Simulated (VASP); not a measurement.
Wanted: the native input for a VASP 6.6.1 run.

```
Task                   : single point
Functional             : RPBE
Potentials or basis    : VASP PAW PBE potentials, release 64 (Cr_pv)
Cutoff                 : 520 eV
k mesh                 : 10 × 10 × 15
Occupations            : fermi-dirac, width 0.1 eV
Spin                   : no spin polarisation
Dipole correction      : no
Further INCAR settings : ALGO = Normal; EDIFF = 1e-06; NBANDS = 25
```

The structure of Cr lies in POSCAR:

```
Cr
1.0
    4.0842901080      0.0000000000      0.0000000000
   -2.0421450540      3.5370989900      0.0000000000
    0.0000000000      0.0000000000      2.2130365160
Cr
3
Direct
    1.0000000000      0.0000000000      0.0000000000
    0.3333333333      0.6666666667      0.5000000000
    0.6666666667      0.3333333333      0.5000000000
```

This cell differs from its parent crystal: volume scaled by 0.88.

One way to write it, as run:

INCAR

```
SYSTEM = Cr
PREC = Accurate
ENCUT = 520
EDIFF = 1E-6
ISMEAR = -1
SIGMA = 0.1
LREAL = .False.
LASPH = .True.
NELM = 60
ALGO = Normal
ISIF = 2
LWAVE = .False.
LCHARG = .True.
GGA = RP
LELF = .True.
LVHAR = .True.
NBANDS = 25
```

KPOINTS

```
Automatic mesh
0
Gamma
  10 10 15
  0 0 0
```

Potentials or basis: VASP PAW PBE potentials, release 64 (Cr_pv).

Run with:

```bash
$ cat potpaw_PBE.64/Cr_pv/POTCAR > POTCAR
$ mpirun -np 1 vasp_std > vasp.out
```

It gave:

| Item | Value |
| --- | --- |
| Pressure | 36.9 GPa |
| Band gap on the k mesh | zero (band 18 reaches 12.84 eV, above the bottom of band 19 at 11.81 eV) |

Caveat: the PAW data sets were made with another functional, which shifts forces and pressure a little; the run has no spin polarisation.

Run time: 34 s on 1 thread of Intel(R) Xeon(R) 6975P-C (Granite Rapids), with other jobs on the host, peak memory 0.18 GiB.
